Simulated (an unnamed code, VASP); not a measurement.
# Sn in VASP and in the unnamed code

Contents of INCAR:

```
  ALGO = Normal
  DIPOL = 0.5 0.5 0.500
  EDIFF = 1E-6
  ENCUT = 400
  GGA = PS
  GGA_COMPAT = False
  IDIPOL = 3
  ISIF = 2
  ISMEAR = 0
  LASPH = True
  LCHARG = True
  LDIPOL = True
  LELF = True
  LREAL = False
  LVACPOTAV = True
  LVHAR = True
  LWAVE = False
  NBANDS = 58
  NELM = 120
  NELMDL = -8
  PREC = Accurate
  SIGMA = 0.1
```

The input KPOINTS:

```
k-points
0
Gamma
  8 8 1
```

The input POSCAR:

```
Sn
1.0
    4.7067117294      0.0000000000      0.0000000000
    0.0000000000      4.7067117294      0.0000000000
    0.0000000000      0.0000000000     24.9844433429
Sn
7
Direct
    0.0000000000      0.0000000000      0.3001867961
    0.5000000000      0.0000000000      0.3667911974
    0.5000000000      0.5000000000      0.4333955987
    0.0000000000      0.5000000000      0.5000000000
    0.0000000000      0.0000000000      0.5666044013
    0.5000000000      0.0000000000      0.6332088026
    0.5000000000      0.5000000000      0.6998132039
```

Input for the unnamed code:

```yaml
crystal:
  lattice:
    - [4.7067117294, 0.0, 0.0]
    - [0.0, 4.7067117294, 0.0]
    - [0.0, 0.0, 24.9844433429]
  atoms:
    - { symbol: Sn, position: [0.0, 0.0, 0.3001867961] }
    - { symbol: Sn, position: [0.5, 0.0, 0.3667911974] }
    - { symbol: Sn, position: [0.5, 0.5, 0.4333955987] }
    - { symbol: Sn, position: [0.0, 0.5, 0.5] }
    - { symbol: Sn, position: [0.0, 0.0, 0.5666044013] }
    - { symbol: Sn, position: [0.5, 0.0, 0.6332088026] }
    - { symbol: Sn, position: [0.5, 0.5, 0.6998132039] }
basis:
  ecutwfc: 420
kpoints:
  mp_grid: { grid: [8, 8, 1] }
hamiltonian:
  xc: pbesol
scf:
  occupations: { method: gaussian, width: 0.1 }
output:
  forces: true
  stress: true
  eigenvalues: true
  write_density: true
  write_potential: true
  elf: true
  volumetric_format: npy
efield:
  axis: 3
  dipole_correction: true
  ramp_width: 0.04
```

Alike in both runs: task single point; functional PBEsol; k mesh 8 × 8 × 1; occupations gaussian, width 0.1 eV; no spin polarisation.

|  | VASP | unnamed code |
| --- | --- | --- |
| version | VASP 6.6.1 | unnamed code |
| potentials or method | VASP PAW PBE potentials, release 64 (Sn_d) | scalar-relativistic, plane waves, PAW |
| plane-wave cutoff (eV) | 400 | 420 |
| valence electrons in the cell | 98 | 98 |

The unnamed code gave:

```
gap on the k mesh at the Fermi level (eV)  : none
rms of the force components (eV/Å)         : 0.058
work function, face that differs most (eV) : 4.56
```

Which values does VASP return?

gap on the k mesh at the Fermi level (eV): none; rms of the force components (eV/Å): 0.057; work function, face that differs most (eV): 4.56.

VASP's potentials were made for PBE, not for PBEsol. Atom by atom the forces differ by 0.002 eV/Å (rms over components). A gap of «none» marks a metal or a gap that the smearing closes. With one functional, cell and mesh, what is left measures potentials, basis and numerics. The unnamed code's warnings: xc potential rough in thin density.

Time and hardware:

|  | VASP | unnamed code |
| --- | --- | --- |
| wall time | not given | 106 s |
| run on | 1 core | 1 thread |
| processor | virtual AMD Turin | Arm Neoverse V1 |
| launch command | `mpirun -np 1 vasp_std > vasp.out` | `dft run input.yaml --threads 1 --pin off --max-ram 2560MiB --backend cpu --events-out ev --progress --plain --runs-dir out` |

Each run was timed once on a shared host, so it is rough. A run may also have computed things that aren't shown. The unnamed code was a development build. These times show the scale of the cost.
